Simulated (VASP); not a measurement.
Write the native input for VASP 6.6.1 that does the following.

| Item | Value |
| --- | --- |
| Task | molecular dynamics |
| Functional | PBE |
| Potentials or basis | VASP PAW PBE potentials, release 64 (O, H, C) |
| Cutoff | 440 eV |
| k mesh | 1 × 1 × 1 |
| Occupations | fermi-dirac, width 0.05 eV |
| Spin | no spin polarisation |
| Dipole correction | no |
| Further INCAR settings | PREC = Normal; ALGO = Normal; EDIFF = 1e-05; ISYM = 0; MAXMIX = 40; IBRION = 0; POTIM = 0.75; NSW = 40 |

The structure of H12CO5 lies in POSCAR:

```
H12CO5
1.0
    6.2411070000      0.0000000000      0.0000000000
    0.0000000000      6.2411070000      0.0000000000
    0.0000000000      0.0000000000      6.2411070000
O H C
5 12 1
Direct
    0.9714886400      0.1202517500      0.2845962600
    0.3540804900      0.1694063800      0.0864205300
    0.4474534700      0.7955575600      0.8824410800
    0.8458680200      0.3304635300      0.6528930100
    0.1275468300      0.6474912800      0.6268328400
    0.8509078600      0.1371274600      0.1883123900
    0.9245078200      0.1946611000      0.4174462800
    0.2136102300      0.1600309000      0.1622923400
    0.3490177100      0.3046862200      0.0100377600
    0.4121125200      0.9367293900      0.9485634100
    0.5908798500      0.8148563300      0.8259448900
    0.9502491400      0.4529299200      0.6552247700
    0.7058753000      0.3947363700      0.6329408800
    0.0718700700      0.6714411100      0.3032287700
    0.2415917000      0.6989719600      0.7255329600
    0.2948971800      0.8196078600      0.3938000600
    0.3144389500      0.5327918100      0.3708978500
    0.2091259200      0.6679867500      0.4127533300
```

The input as run:

INCAR

```
  PREC = Normal
  ENCUT = 440
  EDIFF = 1E-5
  ISMEAR = -1
  SIGMA = 0.05
  LREAL = F
  LASPH = T
  NELM = 120
  ALGO = Normal
  ISIF = 2
  LWAVE = F
  LCHARG = F
  GGA = PE
  IBRION = 0
  NSW = 40
  POTIM = 0.75
  TEBEG = 350.0
  TEEND = 350.0
  ISYM = 0
  NELMIN = 4
  RANDOM_SEED = 825652 0 0
  MDALGO = 3
  LANGEVIN_GAMMA = 20 20 20
  GGA_COMPAT = F
  MAXMIX = 40
```

KPOINTS

```
regular mesh
0
Gamma
  1 1 1
```

Potentials or basis: VASP PAW PBE potentials, release 64 (O, H, C).

Command:

```sh
$ cat potpaw_PBE.64/O/POTCAR potpaw_PBE.64/H/POTCAR potpaw_PBE.64/C/POTCAR > POTCAR
$ mpirun -np 1 vasp_gam > vasp.out
```

Run time: 4.3 min on 1 thread of Intel(R) Xeon(R) Processor (Emerald Rapids) (shared host), peak memory 0.19 GiB.
